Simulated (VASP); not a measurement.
# AlP (F-43m) in VASP: relaxation of the atoms with r2SCAN

Aim: the relaxation of the atoms of AlP with r2SCAN.

Everything below comes from runs of VASP 6.6.1. Logs are shortened: lines on timing, memory, paths and dates and some standing lists are left out, and cuts for length are marked.

### Step 1. The cell of the first run

It takes space group F-43m (No. 216, cubic). The conventional cell has a = 5.586 Å, b = 5.586 Å, c = 5.586 Å, α = 90.00°, β = 90.00°, γ = 90.00°. Al (site symmetry -43m) has 4 P at 2.42 Å within 3.2 Å. Within 3.2 Å of P (site symmetry -43m) lie 4 Al at 2.42 Å.

### Step 2. Relaxation of the atoms, r2SCAN

Contents of POSCAR:

```
AlP
1.0
    0.0000000000      2.7928547900      2.7928547900
    2.7928547900      0.0000000000      2.7928547900
    2.7928547900      2.7928547900      0.0000000000
Al P
1 1
Direct
    0.0000000000      0.0000000000      0.0000000000
    0.2500000000      0.2500000000      0.2500000000
```

Contents of INCAR.step1:

```
SYSTEM = AlP
ALGO     = Normal         ! electronic algorithm
EDIFF    = 1E-5           ! SCF threshold, eV
EDIFFG   = -0.01          ! ionic threshold
ENCUT    = 500            ! plane-wave cutoff, eV
GGA      = PE             ! functional
GGA_COMPAT= .FALSE.      
IBRION   = 2              ! ionic algorithm
ISMEAR   = -1             ! smearing method
LASPH    = .TRUE.         ! aspherical terms in the spheres
LCHARG   = .FALSE.        ! write CHGCAR
LREAL    = .FALSE.        ! projectors in reciprocal space
LWAVE    = .TRUE.         ! write WAVECAR
NELM     = 120            ! most SCF steps
NELMIN   = 4            
NSW      = 100            ! ionic steps
PREC     = Accurate       ! precision mode
SIGMA    = 0.02           ! smearing width, eV
```

Contents of INCAR.step2:

```
SYSTEM = AlP
ALGO     = Normal         ! electronic algorithm
EDIFF    = 1E-7           ! SCF threshold, eV
EDIFFG   = -0.01          ! ionic threshold
ENCUT    = 500            ! plane-wave cutoff, eV
GGA_COMPAT= .FALSE.      
IBRION   = 2              ! ionic algorithm
ISIF     = 2              ! what is computed and relaxed
ISMEAR   = -1             ! smearing method
ISTART   = 1            
LASPH    = .TRUE.         ! aspherical terms in the spheres
LCHARG   = .FALSE.        ! write CHGCAR
LMIXTAU  = .TRUE.       
LREAL    = .FALSE.        ! projectors in reciprocal space
LWAVE    = .FALSE.        ! write WAVECAR
METAGGA  = R2SCAN         ! meta-GGA
NELM     = 120            ! most SCF steps
NELMIN   = 4            
NSW      = 50             ! ionic steps
PREC     = Accurate       ! precision mode
SIGMA    = 0.02           ! smearing width, eV
```

Contents of KPOINTS:

```
k-points
0
G
  10 10 10
  0 0 0
```

Potentials or basis: VASP PAW PBE potentials, release 64 (Al, P).

Launch:

```
$ cat potpaw_PBE.64/Al/POTCAR potpaw_PBE.64/P/POTCAR > POTCAR
$ cp INCAR.step1 INCAR
$ mpirun -np 1 vasp_std > vasp.out
$ cp INCAR.step2 INCAR
$ mpirun -np 1 vasp_std > vasp.out
```

OUTCAR:

```text
SYSTEM = AlP
   EDIFF = 1E-7
   EDIFFG = -0.01
   ENCUT = 500
   IBRION = 2
   ISIF = 2
   ISMEAR = -1
   ISTART = 1
   LASPH = .TRUE.
   LREAL = .FALSE.
   METAGGA = R2SCAN
   NELM = 120
   NELMIN = 4
   NSW = 50
   PREC = Accurate

 ion  position               nearest neighbor table
   1  0.000  0.000  0.000-   2 2.42   2 2.42   2 2.42   2 2.42
   2  0.250  0.250  0.250-   1 2.42   1 2.42   1 2.42   1 2.42

  LATTYP: Found a face centered cubic cell.
 ALAT       =     5.5857095800

  Lattice vectors:

 A1 = (   0.0000000000,   2.7928547900,   2.7928547900)
 A2 = (   2.7928547900,   0.0000000000,   2.7928547900)
 A3 = (   2.7928547900,   2.7928547900,   0.0000000000)

Analysis of symmetry for initial positions (statically):
=====================================================================
 Subroutine PRICEL returns:
 Original cell was already a primitive cell.

 Routine SETGRP: Setting up the symmetry group for a
 face centered cubic supercell.

 Subroutine GETGRP returns: Found 24 space group operations
 (whereof 24 operations were pure point group operations)
 out of a pool of 48 trial point group operations.

The static configuration has the point symmetry T_d .

Analysis of symmetry for dynamics (positions and initial velocities):
=====================================================================
 Subroutine PRICEL returns:
 Original cell was already a primitive cell.

 Routine SETGRP: Setting up the symmetry group for a
 face centered cubic supercell.

 Subroutine GETGRP returns: Found 24 space group operations
 (whereof 24 operations were pure point group operations)
 out of a pool of 48 trial point group operations.

The dynamic configuration has the point symmetry T_d .

 Subroutine INISYM returns: Found 24 space group operations
 (whereof 24 operations are pure point group operations),
 and found     1 'primitive' translations

----------------------------------------------------------------------------------------

                                     Primitive cell

  volume of cell :      43.5687

  direct lattice vectors                    reciprocal lattice vectors
     0.000000000  2.792854790  2.792854790    -0.179028284  0.179028284  0.179028284
     2.792854790  0.000000000  2.792854790     0.179028284 -0.179028284  0.179028284
     2.792854790  2.792854790  0.000000000     0.179028284  0.179028284 -0.179028284

  length of vectors
     3.949693122  3.949693122  3.949693122     0.310086084  0.310086084  0.310086084

  position of ions in fractional coordinates (direct lattice)
     0.000000000  0.000000000  0.000000000
     0.250000000  0.250000000  0.250000000

  ion indices of the primitive-cell ions
   primitive index   ion index
                 1           1
                 2           2

----------------------------------------------------------------------------------------

 KPOINTS: k-points

Automatic generation of k-mesh.
 Grid dimensions read from file:
 generate k-points for:   10   10   10

 Generating k-lattice:

  Cartesian coordinates                     Fractional coordinates (reciprocal lattice)
    -0.017902828  0.017902828  0.017902828     0.100000000  0.000000000  0.000000000
     0.017902828 -0.017902828  0.017902828     0.000000000  0.100000000  0.000000000
     0.017902828  0.017902828 -0.017902828     0.000000000  0.000000000  0.100000000

  Length of vectors
     0.031008608  0.031008608  0.031008608

  Shift w.r.t. Gamma in fractional coordinates (k-lattice)
     0.000000000  0.000000000  0.000000000

 Subroutine IBZKPT returns following result:
 ===========================================

 Found     47 irreducible k-points:

 Following reciprocal coordinates:
            Coordinates               Weight
  0.000000  0.000000  0.000000      1.000000
  0.100000  0.000000  0.000000      8.000000
  0.200000  0.000000  0.000000      8.000000
  0.300000  0.000000  0.000000      8.000000
  0.400000  0.000000  0.000000      8.000000
  0.500000  0.000000  0.000000      4.000000
[... 16 lines left out ...]
  0.300000  0.300000  0.000000      6.000000
  0.400000  0.300000  0.000000     24.000000
 [... further k-points ...]
   k-points           NKPTS =     47   k-points in BZ     NKDIM =     47   number of bands    NBANDS=      8
   number of dos      NEDOS =    301   number of ions     NIONS =      2
   total plane-waves  NPLWV =  27000
   dimension x,y,z NGX =    30 NGY =   30 NGZ =   30
   dimension x,y,z NGXF=    60 NGYF=   60 NGZF=   60
   ions per type =               1   1
   NGX,Y,Z   is equivalent  to a cutoff of  12.63, 12.63, 12.63 a.u.
   NGXF,Y,Z  is equivalent  to a cutoff of  25.25, 25.25, 25.25 a.u.
 SYSTEM =  AlP
   PREC   = accura    normal or accurate (medium, high low for compatibility)
   ISTART =      1    job   : 0-new  1-cont  2-samecut
   ICHARG =      0    charge: 1-file 2-atom 10-const
   ISPIN  =      1    spin polarized calculation?
   LNONCOLLINEAR =      F non collinear calculations
   LSORBIT =      F    spin-orbit coupling
   LASPH  =      T    aspherical Exc in radial PAW
   ENCUT  =  500.0 eV  36.75 Ry    6.06 a.u.   7.20  7.20  7.20*2*pi/ulx,y,z
   NELM   =    120;   NELMIN=  4; NELMDL=  0     # of ELM steps
   EDIFF  = 0.1E-06   stopping-criterion for ELM
   LREAL  =      F    real-space projection
   EDIFFG = -.1E-01   stopping-criterion for IOM
   NSW    =     50    number of steps for IOM
   IBRION =      2    ionic relax: 0-MD 1-quasi-New 2-CG
   NFREE  =      1    steps in history (QN), initial steepest desc. (CG)
   ISIF   =      2    stress and relaxation
   ISYM   =      2    0-nonsym 1-usesym 2-fastsym
   POTIM  = 0.5000    time-step for ionic-motion
   TEBEG  =    0.0;   TEEND  =   0.0 temperature during run
   PSTRESS=    0.0 pullay stress
   NELECT =       8.0000    total number of electrons
   NUPDOWN=      -1.0000    fix difference up-down
   EMIN   =  10.00;   EMAX   =-10.00  energy-range for DOS
   EFERMI =   0.00;   METHOD = LEGACY
   ISMEAR =    -1;   SIGMA  =   0.02  broadening in eV -4-tet -1-fermi 0-gaus
   EFERMI_NEDOS =   21; number of points for ismear=-14 and -15
   IALGO  =     38    algorithm
   IMIX   =      4    mixing-type and parameters
     AMIX     =   0.40;   BMIX     =  1.00
     AMIX_MAG =   1.60;   BMIX_MAG =  1.00
  volume/ion in A,a.u.               =      21.78       147.01
  Fermi-wavevector in a.u.,A,eV,Ry     =   0.930493  1.758377 11.780160  0.865817
  Thomas-Fermi vector in A             =   2.056887
   LORBIT       =      0    0 simple, 1 ext, 2 COOP (PROOUT), +10 PAW based schemes
   METAGGA = R2SCAN    functional components
   LHFCALC =     F    Hartree Fock is set to
   AEXX    =    0.0000 exact exchange contribution
   IVDW    =     0    specifies the selected vdW correction
   LEPSILON=     F    determine dielectric tensor
   LRPA    =     F    only Hartree local field effects (RPA)
 conjugate gradient relaxation of ions
 non-spin polarized calculation
  energy-cutoff  :      500.00
  volume of cell :       43.57
 maximum number of plane-waves:      1122
 NGX is ok and might be reduce to    30

 number of electron       8.0000001 magnetization

 Free energy of the ion-electron system (eV)
  ---------------------------------------------------
  ext. energy  EPLUGINS =         0.00000000
  ---------------------------------------------------
  free energy    TOTEN  =       -17.16792486 eV

  energy without entropy =      -17.16792486  energy(sigma->0) =      -17.16792486

 E-fermi :   4.1916     XC(G=0):  -9.3638

 val. band max:        3.8011382230   @ k =   0.0000   0.0000   0.0000
 cond. band min:       5.8283035199   @ k =   0.5000   0.5000   0.0000
 fundamental gap:      2.0271652969
 Fermi energy:         4.1915810428

 k-point     1 :       0.0000    0.0000    0.0000
  band No.  band energies     occupation
      1      -7.8014      2.00000
      2       3.8011      2.00000
      3       3.8011      2.00000
      4       3.8011      2.00000
      5       7.1829      0.00000
      6       8.6715      0.00000
      7       8.6715      0.00000
      8       8.6715      0.00000

 k-point     2 :       0.1000    0.0000    0.0000
  band No.  band energies     occupation
      1      -7.6944      2.00000
      2       2.9679      2.00000
      3       3.7061      2.00000
      4       3.7061      2.00000
      5       7.6168      0.00000
      6       8.8609      0.00000
      7       8.8609      0.00000
      8       8.8966      0.00000

 k-point     3 :       0.2000    0.0000    0.0000
  band No.  band energies     occupation
      1      -7.3865      2.00000
      2       1.4564      2.00000
      3       3.4878      2.00000
      4       3.4878      2.00000
      5       7.5271      0.00000
      6       9.2021      0.00000
      7       9.2021      0.00000
      8      10.1603      0.00000

 k-point     4 :       0.3000    0.0000    0.0000
  band No.  band energies     occupation
      1      -6.9279      2.00000
      2      -0.0087      2.00000
      3       3.2622      2.00000
      4       3.2622      2.00000
      5       7.1867      0.00000
      6       9.2516      0.00000
      7       9.2516      0.00000
      8      11.6461      0.00000

 k-point     5 :       0.4000    0.0000    0.0000
  band No.  band energies     occupation
      1      -6.4495      2.00000
      2      -1.1274      2.00000
      3       3.1051      2.00000
      4       3.1051      2.00000
      5       6.9388      0.00000
      6       9.0829      0.00000
      7       9.0829      0.00000
      8      12.4305      0.00000
[... 177 lines left out ...]
 k-point    22 :      -0.2000    0.2000    0.0000
  band No.  band energies     occupation
      1      -6.7694      2.00000
      2       0.2116      2.00000
      3       1.7767      2.00000
      4       3.3162      2.00000
      5       8.2912      0.00000
      6       9.5151      0.00000
      7       9.7429      0.00000
      8      10.3145      0.00000

 k-point    23 :       0.3000    0.3000    0.0000
  band No.  band energies     occupation
      1      -6.6199      2.00000
      2       0.2493      2.00000
      3       2.2870      2.00000
      4       2.2870      2.00000
      5       6.6508      0.00000
      6       7.6982      0.00000
      7      11.9861      0.00000
      8      11.9861      0.00000

 k-point    24 :       0.4000    0.3000    0.0000
  band No.  band energies     occupation
      1      -6.2334      2.00000
      2      -0.4443      2.00000
      3       1.8221      2.00000
      4       2.1156      2.00000
      5       6.5918      0.00000
      6       7.6240      0.00000
      7      12.0454      0.00000
      8      12.3657      0.00000

 [... further k-points ...]
[... 5 lines left out ...]
  --------------------------------------------------------------------------------------
  -------------------------------------------------------------------------------------
  Total       -1.3434034     -1.3434034     -1.3434034      0.0000000      0.0000000     -0.0000000
  in kB      -49.4017064    -49.4017064    -49.4017064      0.0000000      0.0000000     -0.0000000
  external PRESSURE =     -49.4017064 kB  Pullay stress =       0.0000000 kB

 VOLUME and BASIS-vectors are now :
 -----------------------------------------------------------------------------
  energy-cutoff  :      500.00
  volume of cell :       43.57
      direct lattice vectors                 reciprocal lattice vectors
     0.000000000  2.792854790  2.792854790    -0.179028284  0.179028284  0.179028284
     2.792854790  0.000000000  2.792854790     0.179028284 -0.179028284  0.179028284
     2.792854790  2.792854790  0.000000000     0.179028284  0.179028284 -0.179028284

 POSITION                                       TOTAL-FORCE (eV/Angst)
 -----------------------------------------------------------------------------------
      0.00000      0.00000      0.00000         0.000000      0.000000      0.000000
      1.39643      1.39643      1.39643        -0.000000     -0.000000     -0.000000
 -----------------------------------------------------------------------------------
    total drift:                                0.000000      0.000000      0.000000

  FREE ENERGIE OF THE ION-ELECTRON SYSTEM (eV)
  ---------------------------------------------------
  free  energy   TOTEN  =       -17.1679248642 eV

  energy  without entropy=      -17.1679248642  energy(sigma->0) =      -17.16792486

 reached required accuracy - stopping structural energy minimisation
```

Run time: 52 s. Hardware: 1 thread of Oxide Virtual Turin-like, shared host; peak memory 0.14 GiB.

Results:

| Property | Result |
| --- | --- |
| Free energy | -17.1679 eV |
| Pressure after relaxing | -4.9 GPa |
| Band gap on the k mesh | 2.03 eV (least direct gap 3.38 eV) |

Final structure:
```
Al P
1.0
     0.00000    2.79285    2.79285
     2.79285    0.00000    2.79285
     2.79285    2.79285    0.00000
Al P
1 1
Direct
  0.00000 0.00000 0.00000
  0.25000 0.25000 0.25000
```

Caveat: the relaxation stopped at its first step, so nothing moved; the PAW data sets were made with another functional, which shifts forces and pressure a little. r2SCAN opens gaps a little over a GGA but as a rule still falls short of measured ones.
